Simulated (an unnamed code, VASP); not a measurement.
## TiGa3Ru: VASP beside the unnamed code

INCAR

```
PREC = Accurate
ENCUT = 500
EDIFF = 1E-6
ISMEAR = -1
SIGMA = 0.1
LREAL = F
LASPH = T
NELM = 120
ALGO = Normal
ISIF = 2
LWAVE = F
LCHARG = F
GGA = PE
NBANDS = 76
GGA_COMPAT = F
```

Contents of KPOINTS:

```
regular mesh
0
Gamma
  6 6 6
```

Contents of POSCAR:

```
TiGa3Ru
1.0
    2.7499830000     -5.2826720000      0.0000000000
    0.0000000000      3.3571110000     -4.9192350000
    6.4489540000      0.0000000000      0.0000000000
Ga Ti Ru
6 2 2
Direct
    0.8230000000      0.7790000000      0.7350000000
    0.4860000000      0.0440000000      0.7350000000
    0.2210000000      0.4420000000      0.7350000000
    0.1770000000      0.2210000000      0.2650000000
    0.5140000000      0.9560000000      0.2650000000
    0.7790000000      0.5580000000      0.2650000000
    0.7070000000      0.8535000000      0.4395000000
    0.2930000000      0.1465000000      0.5605000000
    0.2902000000      0.6451000000      0.0647000000
    0.7098000000      0.3549000000      0.9353000000
```

Input for the unnamed code:

```yaml
crystal:
  lattice:
    - [2.749983, -5.282672, 0.0]
    - [0.0, 3.357111, -4.919235]
    - [6.448954, 0.0, 0.0]
  atoms:
    - { symbol: Ga, position: [0.823, 0.779, 0.735] }
    - { symbol: Ga, position: [0.486, 0.044, 0.735] }
    - { symbol: Ga, position: [0.221, 0.442, 0.735] }
    - { symbol: Ga, position: [0.177, 0.221, 0.265] }
    - { symbol: Ga, position: [0.514, 0.956, 0.265] }
    - { symbol: Ga, position: [0.779, 0.558, 0.265] }
    - { symbol: Ti, position: [0.707, 0.8535, 0.4395] }
    - { symbol: Ti, position: [0.293, 0.1465, 0.5605] }
    - { symbol: Ru, position: [0.2902, 0.6451, 0.0647] }
    - { symbol: Ru, position: [0.7098, 0.3549, 0.9353] }
  symmetry: { tolerance: 0.0003 }
kpoints:
  mp_grid: { grid: [6, 6, 6], shift: [0, 0, 0] }
  band_path:
    path:
      - [0.0, 0.0, 0.0]
      - [0.0, 0.0, 0.5]
      - [-0.26713355, 0.5342671, 0.5]
      - [-0.26713355, 0.73286645, 0.23286645]
      - [-0.5, 0.5, 0.0]
      - [0.0, 0.0, 0.0]
      - [-0.36643323, 0.73286645, 0.0]
      - [-0.26713355, 0.63356677, 0.36643323]
      - [0.0, 0.5, 0.5]
      - [0.0, 0.0, 0.0]
    npoints: 6
magnetization:
  spin_polarized: false
scf:
  occupations: { method: fermi_dirac }
  lower_state_search: "off"
  max_iter: 200
hamiltonian:
  pseudopotentials: { kind: paw }
  xc: pbe
basis:
  ecutwfc: 420
  fft_grid_basis: typed
output:
  forces: true
  stress: true
  eigenvalues: true
  bader: true
  populations: true
  elf: true
  write_potential: true
  volumetric_format: npy
  dos:
    e_range: [-12, 8]
    de: 0.05
    projected: { site_lists: { Ga: [Ga], Ru: [Ru], Ti: [Ti] } }
checkpoint:
  read: saved_state
```

Alike in both runs: task single point; functional PBE; k mesh 6 × 6 × 6; no spin polarisation.

```csv
,VASP,unnamed code
version,VASP 6.6.1,unnamed code
potentials or method,"VASP PAW PBE potentials, release 64 (Ga_d, Ti_sv, Ru_pv)",PAW plane waves
plane-wave cutoff (eV),500,420
occupations,"fermi-dirac, width 0.1 eV",fermi-dirac
valence electrons in the cell,130,134
```

The unnamed code gave:

* pressure (GPa): 24.3
* traceless stress, the component that is largest in VASP (GPa): -2.18
* rms of the force components (eV/Å): 1.970

**Question.** Estimate VASP's values.

**Answer.** Pressure (GPa): 24.6; traceless stress, the component that is largest in VASP (GPa): -2.23; rms of the force components (eV/Å): 1.985.

Atom by atom the forces differ by 0.018 eV/Å (rms over components). VASP's potentials hold 130 valence electrons a cell and the unnamed code's 134, so a difference there can come from the potentials and not from the codes. The unnamed code's warnings: structure snapped to symmetry.
